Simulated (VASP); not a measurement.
# Zn (Pm-3m) in VASP: relaxation of cell and atoms with revPBE

Aim: the relaxation of cell and atoms of Zn with revPBE.

All numbers are computed with VASP 6.6.1; they aren't measurements. Logs are shortened: lines on timing, memory, paths and dates and some standing lists are left out, and cuts for length are marked.

## (1) The cell of the first run

Symmetry: Pm-3m, No. 221, cubic system. The conventional cell has a = 2.542 Å, b = 2.542 Å, c = 2.542 Å, α = 90.00°, β = 90.00°, γ = 90.00°. Within 3.4 Å of Zn (site symmetry m-3m) lie 6 Zn at 2.54 Å.

This isn't the form of Zn at room conditions, which is hcp.

## (2) Relaxation of cell and atoms, revPBE

Contents of INCAR:

```
SYSTEM = Zn
  ALGO = Normal
  EDIFF = 1E-7
  EDIFFG = -0.01
  ENCUT = 500
  GGA = RE
  GGA_COMPAT = .False.
  IBRION = 2
  ISIF = 3
  ISMEAR = -1
  LASPH = .True.
  LCHARG = .False.
  LREAL = .False.
  LWAVE = .False.
  NELM = 120
  NELMIN = 4
  NSW = 80
  PREC = Accurate
  SIGMA = 0.1
```

Contents of KPOINTS:

```
k-points
0
Gamma
  12 12 12
  0 0 0
```

Contents of POSCAR:

```
Zn
1.0
    2.5420818099      0.0000000000      0.0000000000
    0.0000000000      2.5420818099      0.0000000000
    0.0000000000      0.0000000000      2.5420818099
Zn
1
Direct
    0.0000000000      0.0000000000      0.0000000000
```

Potentials or basis: VASP PAW PBE potentials, release 64 (Zn).

Launch:

```sh
> cat potpaw_PBE.64/Zn/POTCAR > POTCAR
> mpirun -np 1 vasp_std > vasp.out
```

OUTCAR:

```text
SYSTEM = Zn
   EDIFF = 1E-7
   EDIFFG = -0.01
   ENCUT = 500
   GGA = RE
   IBRION = 2
   ISIF = 3
   ISMEAR = -1
   LASPH = .True.
   LREAL = .False.
   NELM = 120
   NELMIN = 4
   NSW = 80
   PREC = Accurate

 ion  position               nearest neighbor table
   1  0.000  0.000  0.000-

  LATTYP: Found a simple cubic cell.
 ALAT       =     2.5420818099

  Lattice vectors:

 A1 = (   2.5420818099,   0.0000000000,   0.0000000000)
 A2 = (   0.0000000000,   2.5420818099,   0.0000000000)
 A3 = (   0.0000000000,   0.0000000000,   2.5420818099)

Analysis of symmetry for initial positions (statically):
=====================================================================
 Subroutine PRICEL returns:
 Original cell was already a primitive cell.

 Routine SETGRP: Setting up the symmetry group for a
 simple cubic supercell.

 Subroutine GETGRP returns: Found 48 space group operations
 (whereof 48 operations were pure point group operations)
 out of a pool of 48 trial point group operations.

The static configuration has the point symmetry O_h .

Analysis of symmetry for dynamics (positions and initial velocities):
=====================================================================
 Subroutine PRICEL returns:
 Original cell was already a primitive cell.

 Routine SETGRP: Setting up the symmetry group for a
 simple cubic supercell.

 Subroutine GETGRP returns: Found 48 space group operations
 (whereof 48 operations were pure point group operations)
 out of a pool of 48 trial point group operations.

The dynamic configuration has the point symmetry O_h .

 Subroutine INISYM returns: Found 48 space group operations
 (whereof 48 operations are pure point group operations),
 and found     1 'primitive' translations

----------------------------------------------------------------------------------------

                                     Primitive cell

  volume of cell :      16.4274

  direct lattice vectors                    reciprocal lattice vectors
     2.542081810  0.000000000  0.000000000     0.393378370  0.000000000  0.000000000
     0.000000000  2.542081810  0.000000000     0.000000000  0.393378370  0.000000000
     0.000000000  0.000000000  2.542081810     0.000000000  0.000000000  0.393378370

  length of vectors
     2.542081810  2.542081810  2.542081810     0.393378370  0.393378370  0.393378370

  position of ions in fractional coordinates (direct lattice)
     0.000000000  0.000000000  0.000000000

  ion indices of the primitive-cell ions
   primitive index   ion index
                 1           1

----------------------------------------------------------------------------------------

 KPOINTS: k-points

Automatic generation of k-mesh.
 Grid dimensions read from file:
 generate k-points for:   12   12   12

 Generating k-lattice:

  Cartesian coordinates                     Fractional coordinates (reciprocal lattice)
     0.032781531  0.000000000  0.000000000     0.083333333  0.000000000  0.000000000
     0.000000000  0.032781531  0.000000000     0.000000000  0.083333333  0.000000000
     0.000000000  0.000000000  0.032781531     0.000000000  0.000000000  0.083333333

  Length of vectors
     0.032781531  0.032781531  0.032781531

  Shift w.r.t. Gamma in fractional coordinates (k-lattice)
     0.000000000  0.000000000  0.000000000

 Subroutine IBZKPT returns following result:
 ===========================================

 Found     84 irreducible k-points:

 Following reciprocal coordinates:
            Coordinates               Weight
  0.000000  0.000000  0.000000      1.000000
  0.083333  0.000000  0.000000      6.000000
  0.166667  0.000000  0.000000      6.000000
  0.250000  0.000000  0.000000      6.000000
  0.333333  0.000000  0.000000      6.000000
  0.416667  0.000000  0.000000      6.000000
[... 16 lines left out ...]
  0.333333  0.333333  0.000000     12.000000
  0.416667  0.333333  0.000000     24.000000
 [... further k-points ...]
   k-points           NKPTS =     84   k-points in BZ     NKDIM =     84   number of bands    NBANDS=     10
   number of dos      NEDOS =    301   number of ions     NIONS =      1
   total plane-waves  NPLWV =   8000
   dimension x,y,z NGX =    20 NGY =   20 NGZ =   20
   dimension x,y,z NGXF=    40 NGYF=   40 NGZF=   40
   ions per type =               1
   NGX,Y,Z   is equivalent  to a cutoff of  13.08, 13.08, 13.08 a.u.
   NGXF,Y,Z  is equivalent  to a cutoff of  26.16, 26.16, 26.16 a.u.
 SYSTEM =  Zn
   PREC   = accura    normal or accurate (medium, high low for compatibility)
   ISTART =      0    job   : 0-new  1-cont  2-samecut
   ICHARG =      2    charge: 1-file 2-atom 10-const
   ISPIN  =      1    spin polarized calculation?
   LNONCOLLINEAR =      F non collinear calculations
   LSORBIT =      F    spin-orbit coupling
   LASPH  =      T    aspherical Exc in radial PAW
   ENCUT  =  500.0 eV  36.75 Ry    6.06 a.u.   4.63  4.63  4.63*2*pi/ulx,y,z
   NELM   =    120;   NELMIN=  4; NELMDL= -5     # of ELM steps
   EDIFF  = 0.1E-06   stopping-criterion for ELM
   LREAL  =      F    real-space projection
   EDIFFG = -.1E-01   stopping-criterion for IOM
   NSW    =     80    number of steps for IOM
   IBRION =      2    ionic relax: 0-MD 1-quasi-New 2-CG
   NFREE  =      1    steps in history (QN), initial steepest desc. (CG)
   ISIF   =      3    stress and relaxation
   ISYM   =      2    0-nonsym 1-usesym 2-fastsym
   POTIM  = 0.5000    time-step for ionic-motion
   TEBEG  =    0.0;   TEEND  =   0.0 temperature during run
   PSTRESS=    0.0 pullay stress
   NELECT =      12.0000    total number of electrons
   NUPDOWN=      -1.0000    fix difference up-down
   EMIN   =  10.00;   EMAX   =-10.00  energy-range for DOS
   EFERMI =   0.00;   METHOD = LEGACY
   ISMEAR =    -1;   SIGMA  =   0.10  broadening in eV -4-tet -1-fermi 0-gaus
   EFERMI_NEDOS =   21; number of points for ismear=-14 and -15
   IALGO  =     38    algorithm
   IMIX   =      4    mixing-type and parameters
     AMIX     =   0.40;   BMIX     =  1.00
     AMIX_MAG =   1.60;   BMIX_MAG =  1.00
  volume/ion in A,a.u.               =      16.43       110.86
  Fermi-wavevector in a.u.,A,eV,Ry     =   1.474390  2.786193 29.576698  2.173826
  Thomas-Fermi vector in A             =   2.589167
   LORBIT       =      0    0 simple, 1 ext, 2 COOP (PROOUT), +10 PAW based schemes
   GGA     = RE    functional components
   LHFCALC =     F    Hartree Fock is set to
   AEXX    =    0.0000 exact exchange contribution
   IVDW    =     0    specifies the selected vdW correction
   LEPSILON=     F    determine dielectric tensor
   LRPA    =     F    only Hartree local field effects (RPA)
 conjugate gradient relaxation of ions
 non-spin polarized calculation
  energy-cutoff  :      500.00
  volume of cell :       16.43
 maximum number of plane-waves:       437
 NGX is ok and might be reduce to    20

--------------------------------------- Ionic step        1  -------------------------------------------

 number of electron      12.0000004 magnetization

 Free energy of the ion-electron system (eV)
  ---------------------------------------------------
  ext. energy  EPLUGINS =         0.00000000
  ---------------------------------------------------
  free energy    TOTEN  =        -0.54077554 eV

  energy without entropy =       -0.52949144  energy(sigma->0) =       -0.53513349

------------------------ aborting loop because EDIFF is reached ----------------------------------------

  FORCE on cell =-STRESS in cart. coord.  units (eV):
  Direction    XX          YY          ZZ          XY          YZ          ZX
  --------------------------------------------------------------------------------------
  -------------------------------------------------------------------------------------
  Total        0.8861953      0.8861953      0.8861953      0.0000000     -0.0000000      0.0000000
  in kB       86.4313849     86.4313849     86.4313849      0.0000000     -0.0000000      0.0000000
  external PRESSURE =      86.4313849 kB  Pullay stress =       0.0000000 kB
[... 55 lines left out ...]
  energy  without entropy=       -0.5838936090  energy(sigma->0) =       -0.59073441

--------------------------------------- Ionic step        3  -------------------------------------------

 number of electron      12.0000039 magnetization

 Free energy of the ion-electron system (eV)
  ---------------------------------------------------
  ext. energy  EPLUGINS =         0.00000000
  ---------------------------------------------------
  free energy    TOTEN  =        -0.59799066 eV

  energy without entropy =       -0.58401082  energy(sigma->0) =       -0.59100074

 E-fermi :   1.6750     XC(G=0): -10.2945

 val. band max:        1.6554585733   @ k =   0.4167   0.3333   0.3333
 cond. band min:       1.6771897097   @ k =   0.4167   0.1667   0.0833
 fundamental gap:      0.0217311364
 Fermi energy:         1.6750152355

 k-point     1 :       0.0000    0.0000    0.0000
  band No.  band energies     occupation
      1      -7.0384      2.00000
      2      -6.1066      2.00000
      3      -6.1066      2.00000
      4      -5.0398      2.00000
      5      -5.0398      2.00000
      6      -5.0398      2.00000
      7      13.6074      0.00000
      8      13.6074      0.00000
      9      13.6074      0.00000
     10      16.4434      0.00000
[... 287 lines left out ...]
 k-point    24 :       0.4167    0.3333    0.0000
  band No.  band energies     occupation
      1      -5.8787      2.00000
      2      -5.8630      2.00000
      3      -5.2904      2.00000
      4      -5.2293      2.00000
      5      -5.0918      2.00000
      6      -0.6449      2.00000
      7       3.0754      0.00000
      8       7.1225      0.00000
      9      11.2756      0.00000
     10      19.9206      0.00000

 [... further k-points ...]

------------------------ aborting loop because EDIFF is reached ----------------------------------------

  FORCE on cell =-STRESS in cart. coord.  units (eV):
  Direction    XX          YY          ZZ          XY          YZ          ZX
  --------------------------------------------------------------------------------------
  -------------------------------------------------------------------------------------
  Total       -0.0064270     -0.0064270     -0.0064270     -0.0000000     -0.0000000      0.0000000
  in kB       -0.5452120     -0.5452120     -0.5452120     -0.0000000     -0.0000000      0.0000000
  external PRESSURE =      -0.5452120 kB  Pullay stress =       0.0000000 kB
[... 16 lines left out ...]
  FREE ENERGIE OF THE ION-ELECTRON SYSTEM (eV)
  ---------------------------------------------------
  free  energy   TOTEN  =        -0.5979906557 eV

  energy  without entropy=       -0.5840108157  energy(sigma->0) =       -0.59100074

 reached required accuracy - stopping structural energy minimisation
```

Run time: 24 s. Hardware: 1 thread of Intel Xeon 8481C, shared host; peak memory 0.13 GiB.

What came out:

```
Free energy                           : -0.5980 eV
Relaxed volume                        : 18.89 Å³/atom
Relaxed cell                          : a = 2.663 Å, b = 2.663 Å, c = 2.663 Å, α = 90.00°, β = 90.00°, γ = 90.00°
Space group after relaxing (to 0.1 Å) : Pm-3m (No. 221)
Energy gained by relaxing             : 57.2 meV/atom
Ionic steps                           : 3
Pressure after relaxing               : -0.1 GPa
Band gap on the k mesh                : zero (bands 6 and 7 overlap by 8.01 eV)
```

Step by step:
```tsv
step	energy change (eV)	largest force (eV/Å)	pressure (GPa)	volume (Å³)
1	0.0000	0.0000	8.64	16.43
2	-0.0568	0.0000	0.58	18.63
3	-0.0572	0.0000	-0.05	18.89
```

Final structure:
```cif
data_structure
_symmetry_space_group_name_H-M 'P 1'
_symmetry_Int_Tables_number 1
_cell_length_a 2.6631
_cell_length_b 2.6631
_cell_length_c 2.6631
_cell_angle_alpha 90.000
_cell_angle_beta 90.000
_cell_angle_gamma 90.000
_cell_volume 18.89
loop_
_atom_site_label
_atom_site_type_symbol
_atom_site_fract_x
_atom_site_fract_y
_atom_site_fract_z
_atom_site_occupancy
Zn1 Zn 0.00000 0.00000 0.00000 1
```

Caveat: the PAW data sets were made with another functional, which shifts forces and pressure a little.

The gap in the log of VASP goes by the Fermi energy; the results here count the filled bands.